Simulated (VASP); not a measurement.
# Rh (I4/mmm) in VASP: a series of runs

The runs below take Rh through single point, with PBE.

All numbers are computed with VASP 6.6.1; they aren't measurements. Logs are shortened: lines on timing, memory, paths and dates and some standing lists are left out, and cuts for length are marked.

## (1) The cell of the first run

It takes space group I4/mmm (No. 139, tetragonal). The conventional cell has a = 2.627 Å, b = 2.627 Å, c = 3.899 Å, α = 90.00°, β = 90.00°, γ = 90.00°. Rh (site symmetry 4/mmm) has 12 Rh at 2.63 to 2.69 Å within 3.5 Å.

## (2) Single point, PBE (biaxial strain in the a-b plane: -3.0 %)

File INCAR:

```
SYSTEM = Rh
  PREC = Accurate
  ENCUT = 520
  EDIFF = 1E-6
  ISMEAR = 0
  SIGMA = 0.1
  LREAL = .False.
  LASPH = .True.
  NELM = 60
  ALGO = Fast
  ISIF = 2
  LWAVE = .False.
  LCHARG = .False.
  GGA = PE
  NBANDS = 22
```

File KPOINTS:

```
regular mesh
0
Gamma
  20 20 14
  0 0 0
```

File POSCAR:

```
Rh
1.0
    1.8575198799      1.8575198799      0.0000000000
   -1.8575198799      1.8575198799      0.0000000000
    0.0000000000      0.0000000000      3.8988767788
Rh
2
Direct
    0.0000000000      0.0000000000      0.0000000000
    0.5000000000      0.5000000000      0.5000000000
```

Potentials or basis: VASP PAW PBE potentials, release 64 (Rh_pv).

Command:

```sh
> cat potpaw_PBE.64/Rh_pv/POTCAR > POTCAR
> mpirun -np 1 vasp_std > vasp.out
```

OUTCAR:

```text
SYSTEM = Rh
   PREC = Accurate
   ENCUT = 520
   EDIFF = 1E-6
   ISMEAR = 0
   LREAL = .False.
   LASPH = .True.
   NELM = 60
   ISIF = 2
   GGA = PE

 ion  position               nearest neighbor table
   1  0.000  0.000  0.000-   2 2.69   2 2.69   2 2.69   2 2.69   2 2.69   2 2.69   2 2.69   2 2.69

   2  0.500  0.500  0.500-   1 2.69   1 2.69   1 2.69   1 2.69   1 2.69   1 2.69   1 2.69   1 2.69

  LATTYP: Found a simple tetragonal cell.
 ALAT       =     2.6269298065
 C/A-ratio  =     1.4841952644

  Lattice vectors:

 A1 = (   1.8575198799,   1.8575198799,   0.0000000000)
 A2 = (  -1.8575198799,   1.8575198799,   0.0000000000)
 A3 = (   0.0000000000,   0.0000000000,   3.8988767788)

Analysis of symmetry for initial positions (statically):
=====================================================================
 Subroutine PRICEL returns following result:

  LATTYP: Found a body centered tetragonal cell.
 ALAT       =     2.6269298065
 C/A-ratio  =     1.4841952644

  Lattice vectors:

 A1 = (   1.8575198799,   0.0000000000,  -1.9494383894)
 A2 = (  -1.8575198799,   0.0000000000,  -1.9494383894)
 A3 = (   0.0000000000,   1.8575198799,   1.9494383894)

   2 primitive cells build up your supercell.

 Routine SETGRP: Setting up the symmetry group for a
 simple tetragonal supercell.

 Subroutine GETGRP returns: Found 16 space group operations
 (whereof 16 operations were pure point group operations)
 out of a pool of 16 trial point group operations.

The static configuration has the point symmetry D_4h.

Analysis of symmetry for dynamics (positions and initial velocities):
=====================================================================
 Subroutine PRICEL returns following result:

  LATTYP: Found a body centered tetragonal cell.
 ALAT       =     2.6269298065
 C/A-ratio  =     1.4841952644

  Lattice vectors:

 A1 = (   1.8575198799,   0.0000000000,  -1.9494383894)
 A2 = (  -1.8575198799,   0.0000000000,  -1.9494383894)
 A3 = (   0.0000000000,   1.8575198799,   1.9494383894)

   2 primitive cells build up your supercell.

 Routine SETGRP: Setting up the symmetry group for a
 simple tetragonal supercell.

 Subroutine GETGRP returns: Found 16 space group operations
 (whereof 16 operations were pure point group operations)
 out of a pool of 16 trial point group operations.

The dynamic configuration has the point symmetry D_4h.

 Subroutine INISYM returns: Found 16 space group operations
 (whereof 16 operations are pure point group operations),
 and found     2 'primitive' translations

----------------------------------------------------------------------------------------

                                     Primitive cell

  volume of cell :      13.4526

  direct lattice vectors                    reciprocal lattice vectors
     1.857519880  0.000000000 -1.949438389     0.269176123  0.269176123 -0.256484125
    -1.857519880  0.000000000 -1.949438389    -0.269176123  0.269176123 -0.256484125
     0.000000000  1.857519880  1.949438389     0.000000000  0.538352246  0.000000000

  length of vectors
     2.692710556  2.692710556  2.692710556     0.459015988  0.459015988  0.538352246

  position of ions in fractional coordinates (direct lattice)
     0.000000000  0.000000000  0.000000000

  ion indices of the primitive-cell ions
   primitive index   ion index
                 1           1

----------------------------------------------------------------------------------------

 KPOINTS: regular mesh

Automatic generation of k-mesh.
 Grid dimensions read from file:
 generate k-points for:   20   20   14

 Generating k-lattice:

  Cartesian coordinates                     Fractional coordinates (reciprocal lattice)
     0.013458806  0.013458806  0.000000000     0.050000000  0.000000000  0.000000000
    -0.013458806  0.013458806  0.000000000     0.000000000  0.050000000  0.000000000
     0.000000000  0.000000000  0.018320295     0.000000000  0.000000000  0.071428571

  Length of vectors
     0.019033626  0.019033626  0.018320295

  Shift w.r.t. Gamma in fractional coordinates (k-lattice)
     0.000000000  0.000000000  0.000000000

 Subroutine IBZKPT returns following result:
 ===========================================

 Found    528 irreducible k-points:

 Following reciprocal coordinates:
            Coordinates               Weight
  0.000000  0.000000  0.000000      1.000000
  0.050000  0.000000  0.000000      4.000000
  0.100000  0.000000  0.000000      4.000000
  0.150000  0.000000  0.000000      4.000000
  0.200000  0.000000  0.000000      4.000000
  0.250000  0.000000  0.000000      4.000000
[... 16 lines left out ...]
  0.150000  0.100000  0.000000      8.000000
  0.200000  0.100000  0.000000      8.000000
 [... further k-points ...]
   k-points           NKPTS =    528   k-points in BZ     NKDIM =    528   number of bands    NBANDS=     22
   number of dos      NEDOS =    301   number of ions     NIONS =      2
   total plane-waves  NPLWV =  12000
   dimension x,y,z NGX =    20 NGY =   20 NGZ =   30
   dimension x,y,z NGXF=    40 NGYF=   40 NGZF=   60
   ions per type =               2
   NGX,Y,Z   is equivalent  to a cutoff of  12.66, 12.66, 12.79 a.u.
   NGXF,Y,Z  is equivalent  to a cutoff of  25.31, 25.31, 25.58 a.u.
 SYSTEM =  Rh
   PREC   = accura    normal or accurate (medium, high low for compatibility)
   ISTART =      0    job   : 0-new  1-cont  2-samecut
   ICHARG =      2    charge: 1-file 2-atom 10-const
   ISPIN  =      1    spin polarized calculation?
   LNONCOLLINEAR =      F non collinear calculations
   LSORBIT =      F    spin-orbit coupling
   LASPH  =      T    aspherical Exc in radial PAW
   ENCUT  =  520.0 eV  38.22 Ry    6.18 a.u.   4.88  4.88  7.25*2*pi/ulx,y,z
   NELM   =     60;   NELMIN=  2; NELMDL= -5     # of ELM steps
   EDIFF  = 0.1E-05   stopping-criterion for ELM
   LREAL  =      F    real-space projection
   EDIFFG = 0.1E-04   stopping-criterion for IOM
   NSW    =      0    number of steps for IOM
   IBRION =     -1    ionic relax: 0-MD 1-quasi-New 2-CG
   NFREE  =      0    steps in history (QN), initial steepest desc. (CG)
   ISIF   =      2    stress and relaxation
   ISYM   =      2    0-nonsym 1-usesym 2-fastsym
   POTIM  = 0.5000    time-step for ionic-motion
   TEBEG  =    0.0;   TEEND  =   0.0 temperature during run
   PSTRESS=    0.0 pullay stress
   NELECT =      30.0000    total number of electrons
   NUPDOWN=      -1.0000    fix difference up-down
   EMIN   =  10.00;   EMAX   =-10.00  energy-range for DOS
   EFERMI =   0.00;   METHOD = LEGACY
   ISMEAR =     0;   SIGMA  =   0.10  broadening in eV -4-tet -1-fermi 0-gaus
   EFERMI_NEDOS =   21; number of points for ismear=-14 and -15
   IALGO  =     68    algorithm
   IMIX   =      4    mixing-type and parameters
     AMIX     =   0.40;   BMIX     =  1.00
     AMIX_MAG =   1.60;   BMIX_MAG =  1.00
  volume/ion in A,a.u.               =      13.45        90.78
  Fermi-wavevector in a.u.,A,eV,Ry     =   1.697604  3.208007 39.210085  2.881860
  Thomas-Fermi vector in A             =   2.778255
   LORBIT       =      0    0 simple, 1 ext, 2 COOP (PROOUT), +10 PAW based schemes
   GGA     = PE    functional components
   LHFCALC =     F    Hartree Fock is set to
   AEXX    =    0.0000 exact exchange contribution
   IVDW    =     0    specifies the selected vdW correction
   LEPSILON=     F    determine dielectric tensor
   LRPA    =     F    only Hartree local field effects (RPA)
 non-spin polarized calculation
 RMM-DIIS sequential band-by-band and
 Gauss-broadening in eV      SIGMA  =   0.10
  energy-cutoff  :      520.00
  volume of cell :       26.91
 maximum number of plane-waves:       744
 NGX is ok and might be reduce to    20

 number of electron      29.9999989 magnetization

 Free energy of the ion-electron system (eV)
  ---------------------------------------------------
  ext. energy  EPLUGINS =         0.00000000
  ---------------------------------------------------
  free energy    TOTEN  =       -14.44503041 eV

  energy without entropy =      -14.43318895  energy(sigma->0) =      -14.43910968

 E-fermi :  12.3036     XC(G=0): -14.1717

 val. band max:       12.3016427897   @ k =   0.5000   0.2500   0.0000
 cond. band min:      12.3044497081   @ k =   0.2500   0.2500   0.1429
 fundamental gap:      0.0028069184
 Fermi energy:        12.3036088011

 k-point     1 :       0.0000    0.0000    0.0000
  band No.  band energies     occupation
      1     -34.8469      2.00000
      2     -34.3405      2.00000
      3     -34.3405      2.00000
      4     -34.1239      2.00000
      5     -34.0937      2.00000
      6     -34.0937      2.00000
[... 14 lines left out ...]
     21      26.3670      0.00000
     22      28.3282      0.00000

 k-point     2 :       0.0500    0.0000    0.0000
  band No.  band energies     occupation
      1     -34.8413      2.00000
      2     -34.3513      2.00000
      3     -34.3380      2.00000
      4     -34.1272      2.00000
      5     -34.1077      2.00000
      6     -34.0942      2.00000
[... 14 lines left out ...]
     21      26.5194      0.00000
     22      28.4328      0.00000

 k-point     3 :       0.1000    0.0000    0.0000
  band No.  band energies     occupation
      1     -34.8250      2.00000
      2     -34.3824      2.00000
      3     -34.3306      2.00000
      4     -34.1485      2.00000
      5     -34.1371      2.00000
      6     -34.0957      2.00000
[... 14 lines left out ...]
     21      26.9631      0.00000
     22      28.7297      0.00000

 k-point     4 :       0.1500    0.0000    0.0000
  band No.  band energies     occupation
      1     -34.7984      2.00000
      2     -34.4303      2.00000
      3     -34.3186      2.00000
      4     -34.2120      2.00000
      5     -34.1535      2.00000
      6     -34.0984      2.00000
[... 14 lines left out ...]
     21      27.6635      0.00000
     22      29.1675      0.00000

 k-point     5 :       0.2000    0.0000    0.0000
  band No.  band energies     occupation
      1     -34.7625      2.00000
      2     -34.4894      2.00000
      3     -34.3027      2.00000
      4     -34.2922      2.00000
      5     -34.1765      2.00000
      6     -34.1027      2.00000
[... 417 lines left out ...]
 k-point    22 :       0.1000    0.1000    0.0000
  band No.  band energies     occupation
      1     -34.8039      2.00000
      2     -34.3903      2.00000
      3     -34.3549      2.00000
      4     -34.1714      2.00000
      5     -34.1493      2.00000
      6     -34.1285      2.00000
[... 14 lines left out ...]
     21      25.8223      0.00000
     22      29.1367      0.00000

 k-point    23 :       0.1500    0.1000    0.0000
  band No.  band energies     occupation
      1     -34.7783      2.00000
      2     -34.4304      2.00000
      3     -34.3510      2.00000
      4     -34.2261      2.00000
      5     -34.1646      2.00000
      6     -34.1389      2.00000
[... 14 lines left out ...]
     21      26.3903      0.00000
     22      29.5833      0.00000

 k-point    24 :       0.2000    0.1000    0.0000
  band No.  band energies     occupation
      1     -34.7438      2.00000
      2     -34.4881      2.00000
      3     -34.3371      2.00000
      4     -34.3032      2.00000
      5     -34.1861      2.00000
      6     -34.1447      2.00000
[... 14 lines left out ...]
     21      27.1557      0.00000
     22      30.0853      0.00000

 [... further k-points ...]
[... 5 lines left out ...]
  --------------------------------------------------------------------------------------
  -------------------------------------------------------------------------------------
  Total        2.8746457      2.8746457      0.6974957      0.0000000     -0.0000000      0.0000000
  in kB      171.1821436    171.1821436     41.5351404      0.0000000     -0.0000000      0.0000000
  external PRESSURE =     127.9664759 kB  Pullay stress =       0.0000000 kB

 VOLUME and BASIS-vectors are now :
 -----------------------------------------------------------------------------
  energy-cutoff  :      520.00
  volume of cell :       26.91
      direct lattice vectors                 reciprocal lattice vectors
     1.857519880  1.857519880  0.000000000     0.269176123  0.269176123  0.000000000
    -1.857519880  1.857519880  0.000000000    -0.269176123  0.269176123  0.000000000
     0.000000000  0.000000000  3.898876779     0.000000000  0.000000000  0.256484125

 POSITION                                       TOTAL-FORCE (eV/Angst)
 -----------------------------------------------------------------------------------
      0.00000      0.00000      0.00000         0.000000     -0.000000      0.000000
      0.00000      1.85752      1.94944        -0.000000      0.000000     -0.000000
 -----------------------------------------------------------------------------------
    total drift:                               -0.000000      0.000000      0.000000

  FREE ENERGIE OF THE ION-ELECTRON SYSTEM (eV)
  ---------------------------------------------------
  free  energy   TOTEN  =       -14.4450304056 eV

  energy  without entropy=      -14.4331889465  energy(sigma->0) =      -14.43910968
```

Wall time 1.8 min (1 thread of Oxide Virtual Turin-like, shared host); peak memory 0.29 GiB.

Results:

- Free energy: -14.4450 eV
- Pressure: 12.8 GPa
- Band gap on the k mesh: zero (bands 15 and 16 overlap by 2.71 eV)

Caveat: the cell differs from its parent crystal (biaxial strain in the a-b plane: -3.0 %); the stress differs along the axes, from 4 to 17 GPa.

## (3) Single point, PBE (biaxial strain in the a-b plane: -3.0 %, then relaxed in part)

File INCAR:

```
SYSTEM = Rh
PREC     = Accurate       ! precision mode
ENCUT    = 520            ! plane-wave cutoff, eV
EDIFF    = 1E-7           ! SCF threshold, eV
ISMEAR   = 0              ! smearing method
SIGMA    = 0.1            ! smearing width, eV
LREAL    = .False.        ! projectors in reciprocal space
LASPH    = .True.         ! aspherical terms in the spheres
NELM     = 80             ! most SCF steps
ALGO     = Fast           ! electronic algorithm
ISIF     = 2              ! what is computed and relaxed
LWAVE    = .False.        ! write WAVECAR
LCHARG   = .False.        ! write CHGCAR
GGA      = PE             ! functional
NBANDS   = 22             ! bands
```

File KPOINTS:

```
Automatic mesh
0
Gamma
  20 20 14
  0 0 0
```

Changes to POSCAR since step 2:

```diff
@@ -4,3 +4,3 @@
    -1.8575198799      1.8575198799      0.0000000000
-    0.0000000000      0.0000000000      3.8988767788
+    0.0000000000      0.0000000000      3.9345370954
 Rh
```

Potentials or basis: VASP PAW PBE potentials, release 64 (Rh_pv).

Command:

```sh
> cat potpaw_PBE.64/Rh_pv/POTCAR > POTCAR
> mpirun -np 1 vasp_std > vasp.out
```

Wall time 2.6 min (1 thread of Oxide Virtual Turin-like, shared host); peak memory 0.3 GiB.

Results (log left out):

| Quantity | Value |
| --- | --- |
| Free energy | -14.4484 eV |
| Pressure | 10.2 GPa |
| Band gap on the k mesh | zero (bands 15 and 16 overlap by 2.72 eV) |

Stress tensor (GPa, compression positive):
```
15.21  0.00  0.00
 0.00 15.21  0.00
 0.00  0.00  0.10
```

Levels at points of the mesh, in eV from the Fermi level:
```csv
k point,band 12,band 13,band 14,band 15,band 16,band 17,band 18,band 19
"(0.00, 0.00, 0.00)",-2.90,-1.42,-0.63,0.61,0.98,0.98,2.49,11.39
"(0.50, 0.00, 0.00)",-3.44,-1.83,-1.83,-0.94,-0.94,3.42,3.42,12.79
"(0.50, 0.50, 0.00)",0.51,0.73,0.73,1.32,1.32,3.71,3.71,12.77
"(0.00, 0.00, 0.50)",-2.34,-1.31,-1.31,-1.31,-1.31,-0.04,-0.04,18.06
"(0.50, 0.00, 0.50)",-2.88,0.44,0.44,0.74,0.74,0.74,0.74,8.80
"(0.50, 0.50, 0.50)",-3.85,-1.29,-1.29,1.32,1.32,9.72,9.72,9.72
```

Caveat: the cell differs from its parent crystal (biaxial strain in the a-b plane: -3.0 %, then relaxed in part); the stress differs along the axes, from 0 to 15 GPa.
